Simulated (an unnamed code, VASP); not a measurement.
**Two plane-wave programs on Li**

The input INCAR:

```
PREC     = Accurate       # precision mode
ENCUT    = 600            # plane-wave cutoff, eV
EDIFF    = 1E-6           # SCF threshold, eV
ISMEAR   = 0              # smearing method
SIGMA    = 0.1            # smearing width, eV
LREAL    = F              # projectors in reciprocal space
LASPH    = T              # aspherical terms in the spheres
NELM     = 100            # most SCF steps
ALGO     = Normal         # electronic algorithm
ISIF     = 3              # what is computed and relaxed
LWAVE    = F              # write WAVECAR
LCHARG   = F              # write CHGCAR
GGA      = PE             # functional
IBRION   = 2              # ionic algorithm
NSW      = 90             # ionic steps
EDIFFG   = -0.04          # ionic threshold
```

KPOINTS

```
regular mesh
0
Gamma
  4 4 4
```

File POSCAR:

```
Li
1.0
    4.9058853900      0.0000000000      0.0000000000
    0.0000000000      4.9058853900      0.0000000000
    0.0000000000      0.0000000000      5.3481609200
Li
6
Direct
    0.5000000000      0.0000000000      0.7072967400
    0.0000000000      0.5000000000      0.7927032600
    0.0000000000      0.5000000000      0.2072967400
    0.5000000000      0.0000000000      0.2927032600
    0.5000000000      0.5000000000      0.7500000000
    0.5000000000      0.5000000000      0.2500000000
```

Input for the unnamed code:

```yaml
crystal:
  lattice:
    - [4.90588539, 0.0, 0.0]
    - [0.0, 4.90588539, 0.0]
    - [0.0, 0.0, 5.34816092]
  atoms:
    - { symbol: Li, position: [0.5, 0.0, 0.70729674] }
    - { symbol: Li, position: [0.0, 0.5, 0.79270326] }
    - { symbol: Li, position: [0.0, 0.5, 0.20729674] }
    - { symbol: Li, position: [0.5, 0.0, 0.29270326] }
    - { symbol: Li, position: [0.5, 0.5, 0.75] }
    - { symbol: Li, position: [0.5, 0.5, 0.25] }
basis:
  ecutwfc: 420
kpoints:
  mp_grid: { grid: [4, 4, 4] }
hamiltonian:
  xc: pbe
scf:
  occupations: { method: gaussian, width: 0.1 }
  lower_state_search: "off"
output:
  forces: true
  stress: true
  eigenvalues: true
relax:
  adjacent_minimum: "off"
  f_tol: 0.04
  max_steps: 70
  cell: { stress_tol: 0.4 }
```

Alike in both runs: task relaxation of cell and atoms; functional PBE; k mesh 4 × 4 × 4; occupations gaussian, width 0.1 eV; no spin polarisation.

|  | VASP | unnamed code |
| --- | --- | --- |
| version | VASP 6.6.1 | unnamed code |
| potentials or method | VASP PAW PBE potentials, release 64 (Li_sv), cutoff 600 eV | scalar-relativistic, plane waves, PAW |
| valence electrons in the cell | 18 | 18 |

```tsv
	VASP	unnamed code	unnamed code less VASP
gap on the k mesh at the Fermi level, each at its own relaxed structure (eV)	none	none	-
relaxed volume (Å³/atom)	26.61	25.93	-0.683
relaxed length of the cell vector where the two differ most in proportion (Å)	5.608	5.549	-0.0584
```

A gap of «none» marks a metal or a gap that the smearing closes.

Noted on VASP's run: the cutoff is under 1.25 times that of the potentials, so the pressure is a little rough; the volume moved by over 15 %.

Time and hardware:

- unnamed code: 17 s of wall time on 1 thread of an AMD EPYC 7R43 (Zen 3), started by `dft run input.yaml --threads 1 --pin off --max-ram 2048MiB --backend cpu --events-out ev --progress --plain --runs-dir out`.

Each time is that of a single run on a host shared with other jobs, which can slow it. The unnamed code's time covers its whole relaxation, of 5 steps. The unnamed code was a development build.
